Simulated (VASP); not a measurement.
Input of a VASP 6.6.1 run:

POSCAR

```
Pd
1.0
   -1.5556542989      1.5556542989      1.5556542989
    1.5556542989     -1.5556542989      1.5556542989
    1.5556542989      1.5556542989     -1.5556542989
Pd
1
Direct
    0.0000000000      0.0000000000      0.0000000000
```

The input INCAR.step1:

```
  PREC = Accurate
  ENCUT = 550
  ISMEAR = 0
  SIGMA = 0.05
  LREAL = False
  LASPH = True
  NELM = 120
  NBANDS = 11
  GGA = PE
  ALGO = Normal
  EDIFF = 1E-5
  LWAVE = True
  LCHARG = False
  GGA_COMPAT = False
```

The input INCAR.step2:

```
  PREC = Accurate
  ENCUT = 550
  EDIFF = 1E-6
  ISMEAR = 0
  SIGMA = 0.05
  LREAL = False
  LASPH = True
  NELM = 120
  ALGO = Normal
  ISIF = 2
  LWAVE = False
  LCHARG = False
  METAGGA = R2SCAN
  LMIXTAU = True
  NBANDS = 11
  ISTART = 1
  GGA_COMPAT = False
```

KPOINTS

```
Automatic mesh
0
Gamma
  8 8 8
```

Potentials or basis: VASP PAW PBE potentials, release 64 (Pd).

Launch:

```console
$ cat potpaw_PBE.64/Pd/POTCAR > POTCAR
$ cp INCAR.step1 INCAR
$ mpirun -np 1 vasp_std > vasp.out
$ cp INCAR.step2 INCAR
$ mpirun -np 1 vasp_std > vasp.out
```

Problem. Predict the pressure.

Solution. 0.6 GPa.

Problem. Predict the band gap on the k mesh.

Solution. Zero (bands 5 and 6 overlap by 1.62 eV).

Caveat: the PAW data sets were made with another functional, which shifts forces and pressure a little.

Run time: the r2SCAN single point behind this took 21 s of wall time on one MPI rank of Intel Xeon 8481C. The host was shared with other jobs, which can slow a run.
